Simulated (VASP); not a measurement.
# Fe (Im-3m) in VASP: a series of runs

Fe is run at these levels: PBEsol; tasks: single point.

Program: VASP 6.6.1. These are calculated values, not measurements. Logs are shortened: lines on timing, memory, paths and dates and some standing lists are left out, and cuts for length are marked.

**1. The cell of the first run**

It takes space group Im-3m (No. 229, cubic). The conventional cell has a = 2.860 Å, b = 2.860 Å, c = 2.860 Å, α = 90.00°, β = 90.00°, γ = 90.00°. Fe (site symmetry m-3m) has 14 Fe at 2.48 to 2.86 Å within 3.3 Å.

**2. Single point, PBEsol, collinear spin, antiferromagnetic start**

The input, INCAR:

```
PREC = Accurate
ENCUT = 600
EDIFF = 1E-6
ISMEAR = 0
SIGMA = 0.1
LREAL = False
LASPH = True
NELM = 200
ALGO = Normal
ISIF = 2
LWAVE = False
LCHARG = False
ISPIN = 2
MAGMOM = 4 -4
LORBIT = 11
LMAXMIX = 4
GGA = PS
NBANDS = 19
GGA_COMPAT = False
```

The input, KPOINTS:

```
Automatic mesh
0
Gamma
  11 11 11
```

The input, POSCAR:

```
Fe
1.0
    2.8604800000      0.0000000000      0.0000000000
    0.0000000000      2.8604800000      0.0000000000
    0.0000000000      0.0000000000      2.8604800000
Fe
2
Direct
    0.0000000000      0.0000000000      0.0000000000
    0.5000000000      0.5000000000      0.5000000000
```

Potentials or basis: VASP PAW PBE potentials, release 64 (Fe).

On the command line:

```sh
$ cat potpaw_PBE.64/Fe/POTCAR > POTCAR
$ mpirun -np 1 vasp_std > vasp.out
```

OUTCAR:

```text
PREC = Accurate
   ENCUT = 600
   EDIFF = 1E-6
   ISMEAR = 0
   LREAL = False
   LASPH = True
   NELM = 200
   ISIF = 2
   ISPIN = 2
   LORBIT = 11
   GGA = PS

 ion  position               nearest neighbor table
   1  0.000  0.000  0.000-   2 2.48   2 2.48   2 2.48   2 2.48   2 2.48   2 2.48   2 2.48   2 2.48

   2  0.500  0.500  0.500-   1 2.48   1 2.48   1 2.48   1 2.48   1 2.48   1 2.48   1 2.48   1 2.48

  LATTYP: Found a simple cubic cell.
 ALAT       =     2.8604800000

  Lattice vectors:

 A1 = (   2.8604800000,   0.0000000000,   0.0000000000)
 A2 = (   0.0000000000,   2.8604800000,   0.0000000000)
 A3 = (   0.0000000000,   0.0000000000,   2.8604800000)

Analysis of symmetry for initial positions (statically):
=====================================================================
 Subroutine PRICEL returns following result:

  LATTYP: Found a body centered cubic cell.
 ALAT       =     2.8604800000

  Lattice vectors:

 A1 = (   1.4302400000,   1.4302400000,  -1.4302400000)
 A2 = (  -1.4302400000,   1.4302400000,   1.4302400000)
 A3 = (   1.4302400000,  -1.4302400000,   1.4302400000)

   2 primitive cells build up your supercell.

 Routine SETGRP: Setting up the symmetry group for a
 simple cubic supercell.

 Subroutine GETGRP returns: Found 48 space group operations
 (whereof 48 operations were pure point group operations)
 out of a pool of 48 trial point group operations.

The static configuration has the point symmetry O_h .

Analysis of symmetry for dynamics (positions and initial velocities):
=====================================================================
 Subroutine PRICEL returns following result:

  LATTYP: Found a body centered cubic cell.
 ALAT       =     2.8604800000

  Lattice vectors:

 A1 = (   1.4302400000,   1.4302400000,  -1.4302400000)
 A2 = (  -1.4302400000,   1.4302400000,   1.4302400000)
 A3 = (   1.4302400000,  -1.4302400000,   1.4302400000)

   2 primitive cells build up your supercell.

 Routine SETGRP: Setting up the symmetry group for a
 simple cubic supercell.

 Subroutine GETGRP returns: Found 48 space group operations
 (whereof 48 operations were pure point group operations)
 out of a pool of 48 trial point group operations.

The dynamic configuration has the point symmetry O_h .

Analysis of structural, dynamic, and magnetic symmetry:
=====================================================================
 Subroutine PRICEL returns following result:

  LATTYP: Found a body centered cubic cell.
 ALAT       =     2.8604800000

  Lattice vectors:

 A1 = (   1.4302400000,   1.4302400000,  -1.4302400000)
 A2 = (  -1.4302400000,   1.4302400000,   1.4302400000)
 A3 = (   1.4302400000,  -1.4302400000,   1.4302400000)

   2 primitive cells build up your supercell.

 Routine SETGRP: Setting up the symmetry group for a
 simple cubic supercell.

 Subroutine GETGRP returns: Found 48 space group operations
 (whereof 48 operations were pure point group operations)
 out of a pool of 48 trial point group operations.

The overall configuration has the point symmetry O_h .

 Subroutine INISYM returns: Found 48 space group operations
 (whereof 48 operations are pure point group operations),
 and found     2 'primitive' translations

----------------------------------------------------------------------------------------

                                     Primitive cell

  volume of cell :      11.7027

  direct lattice vectors                    reciprocal lattice vectors
     1.430240000  1.430240000 -1.430240000     0.349591677  0.349591677  0.000000000
    -1.430240000  1.430240000  1.430240000    -0.000000000  0.349591677  0.349591677
     1.430240000 -1.430240000  1.430240000     0.349591677  0.000000000  0.349591677

  length of vectors
     2.477248347  2.477248347  2.477248347     0.494397291  0.494397291  0.494397291

  position of ions in fractional coordinates (direct lattice)
     0.000000000  0.000000000  0.000000000

  ion indices of the primitive-cell ions
   primitive index   ion index
                 1           1

----------------------------------------------------------------------------------------

 KPOINTS: Automatic mesh

Automatic generation of k-mesh.
 Grid dimensions read from file:
 generate k-points for:   11   11   11

 Generating k-lattice:

  Cartesian coordinates                     Fractional coordinates (reciprocal lattice)
     0.031781062  0.000000000  0.000000000     0.090909091  0.000000000  0.000000000
     0.000000000  0.031781062  0.000000000     0.000000000  0.090909091  0.000000000
     0.000000000  0.000000000  0.031781062     0.000000000  0.000000000  0.090909091

  Length of vectors
     0.031781062  0.031781062  0.031781062

  Shift w.r.t. Gamma in fractional coordinates (k-lattice)
     0.000000000  0.000000000  0.000000000

 Subroutine IBZKPT returns following result:
 ===========================================

 Found     56 irreducible k-points:

 Following reciprocal coordinates:
            Coordinates               Weight
  0.000000  0.000000  0.000000      1.000000
  0.090909  0.000000  0.000000      6.000000
  0.181818  0.000000  0.000000      6.000000
  0.272727  0.000000  0.000000      6.000000
  0.363636  0.000000  0.000000      6.000000
  0.454545  0.000000  0.000000      6.000000
[... 16 lines left out ...]
  0.181818  0.090909  0.090909     24.000000
  0.272727  0.090909  0.090909     24.000000
 [... further k-points ...]
   k-points           NKPTS =     56   k-points in BZ     NKDIM =     56   number of bands    NBANDS=     19
   number of dos      NEDOS =    301   number of ions     NIONS =      2
   total plane-waves  NPLWV =  13824
   dimension x,y,z NGX =    24 NGY =   24 NGZ =   24
   dimension x,y,z NGXF=    48 NGYF=   48 NGZF=   48
   ions per type =               2
   NGX,Y,Z   is equivalent  to a cutoff of  13.95, 13.95, 13.95 a.u.
   NGXF,Y,Z  is equivalent  to a cutoff of  27.90, 27.90, 27.90 a.u.
 SYSTEM =  unknown system
   PREC   = accura    normal or accurate (medium, high low for compatibility)
   ISTART =      0    job   : 0-new  1-cont  2-samecut
   ICHARG =      2    charge: 1-file 2-atom 10-const
   ISPIN  =      2    spin polarized calculation?
   LNONCOLLINEAR =      F non collinear calculations
   LSORBIT =      F    spin-orbit coupling
   LASPH  =      T    aspherical Exc in radial PAW
   ENCUT  =  600.0 eV  44.10 Ry    6.64 a.u.   5.71  5.71  5.71*2*pi/ulx,y,z
   NELM   =    200;   NELMIN=  2; NELMDL= -5     # of ELM steps
   EDIFF  = 0.1E-05   stopping-criterion for ELM
   LREAL  =      F    real-space projection
[... 7 lines left out ...]
   TEBEG  =    0.0;   TEEND  =   0.0 temperature during run
   PSTRESS=    0.0 pullay stress
   NELECT =      16.0000    total number of electrons
   NUPDOWN=      -1.0000    fix difference up-down
   EMIN   =  10.00;   EMAX   =-10.00  energy-range for DOS
   EFERMI =   0.00;   METHOD = LEGACY
   ISMEAR =     0;   SIGMA  =   0.10  broadening in eV -4-tet -1-fermi 0-gaus
   EFERMI_NEDOS =   21; number of points for ismear=-14 and -15
   IALGO  =     38    algorithm
   IMIX   =      4    mixing-type and parameters
     AMIX     =   0.40;   BMIX     =  1.00
     AMIX_MAG =   1.60;   BMIX_MAG =  1.00
  volume/ion in A,a.u.               =      11.70        78.97
  Fermi-wavevector in a.u.,A,eV,Ry     =   1.442146  2.725261 28.297196  2.079785
  Thomas-Fermi vector in A             =   2.560699
   LORBIT       =     11    0 simple, 1 ext, 2 COOP (PROOUT), +10 PAW based schemes
   GGA     = PS    functional components
   LHFCALC =     F    Hartree Fock is set to
   AEXX    =    0.0000 exact exchange contribution
   IVDW    =     0    specifies the selected vdW correction
   LEPSILON=     F    determine dielectric tensor
   LRPA    =     F    only Hartree local field effects (RPA)
 spin polarized calculation
 Gauss-broadening in eV      SIGMA  =   0.10
  energy-cutoff  :      600.00
  volume of cell :       23.41
 maximum number of plane-waves:       800
 NGX is ok and might be reduce to    24

 number of electron      15.9999996 magnetization       0.0000000

 number of electron      15.9999996 magnetization      -0.0000000

 Free energy of the ion-electron system (eV)
  ---------------------------------------------------
  ext. energy  EPLUGINS =         0.00000000
  ---------------------------------------------------
  free energy    TOTEN  =       -16.86446008 eV

  energy without entropy =      -16.83590884  energy(sigma->0) =      -16.85018446

 E-fermi :   5.6176     XC(G=0): -13.1289

 val. band max:        5.6096366605   @ k =   0.1818   0.1818   0.1818
 cond. band min:       5.6289525005   @ k =   0.0909   0.0909   0.0909
 fundamental gap:      0.0193158399
 Fermi energy:         5.6175524662

 spin component 1

 k-point     1 :       0.0000    0.0000    0.0000
  band No.  band energies     occupation
      1      -2.8610      1.00000
      2       1.3716      1.00000
      3       1.3716      1.00000
      4       3.8023      1.00000
      5       3.8023      1.00000
      6       3.8023      1.00000
[... 11 lines left out ...]
     18      29.9565      0.00000
     19      29.9565      0.00000
[... 489 lines left out ...]
      3       2.0310      1.00000
      4       3.5417      1.00000
      5       3.5663      1.00000
      6       4.1473      1.00000
[... 11 lines left out ...]
     18      25.3421      0.00000
     19      29.2277      0.00000

 [... further k-points ...]

 spin component 2

 k-point     1 :       0.0000    0.0000    0.0000
  band No.  band energies     occupation
      1      -2.8610      1.00000
      2       1.3716      1.00000
      3       1.3716      1.00000
      4       3.8023      1.00000
      5       3.8023      1.00000
      6       3.8023      1.00000
[... 11 lines left out ...]
     18      29.9565      0.00000
     19      29.9565      0.00000
[... 489 lines left out ...]
      3       2.0310      1.00000
      4       3.5417      1.00000
      5       3.5663      1.00000
      6       4.1473      1.00000
[... 11 lines left out ...]
     18      25.3421      0.00000
     19      29.2277      0.00000

 [... further k-points ...]

------------------------ aborting loop because EDIFF is reached ----------------------------------------

  FORCE on cell =-STRESS in cart. coord.  units (eV):
  Direction    XX          YY          ZZ          XY          YZ          ZX
  --------------------------------------------------------------------------------------
  -------------------------------------------------------------------------------------
  Total       -2.7725340     -2.7725340     -2.7725340     -0.0000000     -0.0000000      0.0000000
  in kB     -189.7888578   -189.7888578   -189.7888578     -0.0000000     -0.0000000      0.0000000
  external PRESSURE =    -189.7888578 kB  Pullay stress =       0.0000000 kB

 VOLUME and BASIS-vectors are now :
 -----------------------------------------------------------------------------
  energy-cutoff  :      600.00
  volume of cell :       23.41
      direct lattice vectors                 reciprocal lattice vectors
     2.860480000  0.000000000  0.000000000     0.349591677  0.000000000  0.000000000
     0.000000000  2.860480000  0.000000000     0.000000000  0.349591677  0.000000000
     0.000000000  0.000000000  2.860480000     0.000000000  0.000000000  0.349591677

 POSITION                                       TOTAL-FORCE (eV/Angst)
 -----------------------------------------------------------------------------------
      0.00000      0.00000      0.00000        -0.000000     -0.000000     -0.000000
      1.43024      1.43024      1.43024         0.000000      0.000000      0.000000
 -----------------------------------------------------------------------------------
    total drift:                                0.000000      0.000000     -0.000000

  FREE ENERGIE OF THE ION-ELECTRON SYSTEM (eV)
  ---------------------------------------------------
  free  energy   TOTEN  =       -16.8644600829 eV

  energy  without entropy=      -16.8359088420  energy(sigma->0) =      -16.85018446

 total charge

# of ion       s       p       d       tot
------------------------------------------
    1        0.481   0.516   6.215   7.211
    2        0.481   0.516   6.215   7.211
--------------------------------------------------
tot          0.961   1.031  12.430  14.423

 magnetization (x)

# of ion       s       p       d       tot
------------------------------------------
    1        0.022   0.026   1.608   1.656
    2       -0.022  -0.026  -1.608  -1.656
--------------------------------------------------
tot          0.000   0.000  -0.000  -0.000
```

Wall time 34 s (1 thread of Intel Xeon (Emerald Rapids), shared host); peak memory 0.18 GiB.

Results:

```yaml
Free_energy: -16.8645 eV
Pressure: -19.0 GPa
Band_gap_on_the_k_mesh: zero (filled and empty bands overlap)
Net_moment: 0.00 μB per cell
Site_moments: Fe +1.66, -1.66 μB
Valence_electrons_inside_the_program's_atomic_spheres: Fe 7.21
```

Levels at points of the mesh, in eV from the Fermi level:
Spin up:
```tsv
k point	band 4	band 5	band 6	band 7	band 8	band 9	band 10	band 11	band 12	band 13
(0.00, 0.00, 0.00)	-1.82	-1.82	-1.82	0.06	0.06	1.01	1.01	1.01	9.54	9.54
```
Spin down:
```tsv
k point	band 4	band 5	band 6	band 7	band 8	band 9	band 10	band 11	band 12	band 13
(0.00, 0.00, 0.00)	-1.82	-1.82	-1.82	0.06	0.06	1.01	1.01	1.01	9.54	9.54
```

Caveat: the cell stands under tension; the antiferromagnetic order is the one typed at the start, and another may lie lower; the PAW data sets were made with another functional, which shifts forces and pressure a little.

(Continued in part 2 of 2.)

The gap in the log of VASP goes by the Fermi energy; the results here count the filled bands.